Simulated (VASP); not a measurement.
A run of VASP 6.6.1 is set up as follows.

The input INCAR:

```
ALGO     = Normal         # electronic algorithm
EDIFF    = 1E-6           # SCF threshold, eV
EDIFFG   = -0.02          # ionic threshold
ENCUT    = 600            # plane-wave cutoff, eV
GGA      = PS             # functional
IBRION   = 2              # ionic algorithm
ISIF     = 3              # what is computed and relaxed
ISMEAR   = -1             # smearing method
LASPH    = True           # aspherical terms in the spheres
LCHARG   = False          # write CHGCAR
LREAL    = False          # projectors in reciprocal space
LWAVE    = False          # write WAVECAR
NELM     = 60             # most SCF steps
NSW      = 80             # ionic steps
PREC     = Accurate       # precision mode
PSTRESS  = 50.0         
SIGMA    = 0.05           # smearing width, eV
```

Contents of KPOINTS:

```
k-points
0
Gamma
  9 9 9
```

File POSCAR:

```
CdF2
1.0
    0.0000000000      2.6940000000      2.6940000000
    2.6940000000      0.0000000000      2.6940000000
    2.6940000000      2.6940000000      0.0000000000
Cd F
1 2
Direct
    0.0000000000      0.0000000000      0.0000000000
    0.7500000000      0.7500000000      0.7500000000
    0.2500000000      0.2500000000      0.2500000000
```

Potentials or basis: VASP PAW PBE potentials, release 64 (Cd, F).

Run with:

```console
$ cat potpaw_PBE.64/Cd/POTCAR potpaw_PBE.64/F/POTCAR > POTCAR
$ mpirun -np 1 vasp_std > vasp.out
```

Problem. What does it give for the relaxed volume?

Solution. 12.55 Å³/atom.

Problem. What does it give for the relaxed cell?

Solution. a = 3.762 Å, b = 3.762 Å, c = 3.762 Å, α = 60.00°, β = 60.00°, γ = 60.00°.

Problem. What does it give for the space group after relaxing (to 0.1 Å)?

Solution. Fm-3m (No. 225).

Problem. Predict the band gap on the k mesh.

Solution. 3.06 eV (least direct gap 3.47 eV).

Final structure:
```
Cd F
1.0
     0.00000    2.65991    2.65991
     2.65991    0.00000    2.65991
     2.65991    2.65991    0.00000
Cd F
1 2
Direct
  0.00000 0.00000 0.00000
  0.75000 0.75000 0.75000
  0.25000 0.25000 0.25000
```

Caveat: the cell is relaxed towards a set pressure, so the run minimises the enthalpy, not the energy; the PAW data sets were made with another functional, which shifts forces and pressure a little; an odd mesh through Γ misses points on the zone boundary, where band edges can lie.

Timing: the PBEsol cell relaxation behind this (3 atoms in its input) needed 53 s of wall time on one MPI rank of Intel Xeon Platinum 8488C (Sapphire Rapids). The host was shared with other jobs, which can slow a run.
